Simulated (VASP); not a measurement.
Here is a VASP 6.6.1 calculation.

POSCAR

```
Al
1.0
    0.0000000000      2.1858984000      1.8620616000
    2.1858984000      0.0000000000      1.8620616000
    2.1858984000      2.1858984000      0.0000000000
Al
1
Direct
    0.0000000000      0.0000000000      0.0000000000
```

INCAR.step1

```
PREC     = Accurate       # precision mode
ENCUT    = 520            # plane-wave cutoff, eV
ISMEAR   = 0              # smearing method
SIGMA    = 0.15           # smearing width, eV
LREAL    = F              # projectors in reciprocal space
LASPH    = T              # aspherical terms in the spheres
NELM     = 100            # most SCF steps
NBANDS   = 8              # bands
GGA      = PE             # functional
ALGO     = Normal         # electronic algorithm
EDIFF    = 1E-4           # SCF threshold, eV
LWAVE    = T              # write WAVECAR
LCHARG   = F              # write CHGCAR
```

Contents of INCAR.step2:

```
PREC     = Accurate       # precision mode
ENCUT    = 520            # plane-wave cutoff, eV
EDIFF    = 1E-7           # SCF threshold, eV
ISMEAR   = 0              # smearing method
SIGMA    = 0.15           # smearing width, eV
LREAL    = F              # projectors in reciprocal space
LASPH    = T              # aspherical terms in the spheres
NELM     = 100            # most SCF steps
ALGO     = Normal         # electronic algorithm
ISIF     = 2              # what is computed and relaxed
LWAVE    = F              # write WAVECAR
LCHARG   = F              # write CHGCAR
METAGGA  = R2SCAN         # meta-GGA
LMIXTAU  = T            
NBANDS   = 8              # bands
ISTART   = 1
```

The input KPOINTS:

```
regular mesh
0
Gamma
  20 20 20
```

Potentials or basis: VASP PAW PBE potentials, release 64 (Al).

Launch:

```console
$ cat potpaw_PBE.64/Al/POTCAR > POTCAR
$ cp INCAR.step1 INCAR
$ mpirun -np 1 vasp_std > vasp.out
$ cp INCAR.step2 INCAR
$ mpirun -np 1 vasp_std > vasp.out
```

(1) What does it give for the band gap on the k mesh?

(2) Predict the pressure.

Results:

(1) zero (an odd number of electrons rules out a gap without spin polarisation).

(2) -7.1 GPa.

Caveat: the cell differs from its parent crystal (strain +0.080 along x and y, -0.080 along z); the stress differs along the axes, from -10 to -2 GPa; the PAW data sets were made with another functional, which shifts forces and pressure a little.

The r2SCAN single point behind this needed 4.1 min of wall time on one MPI rank of AMD EPYC 9R45 (Zen 5). The host was shared, so the time is rough.
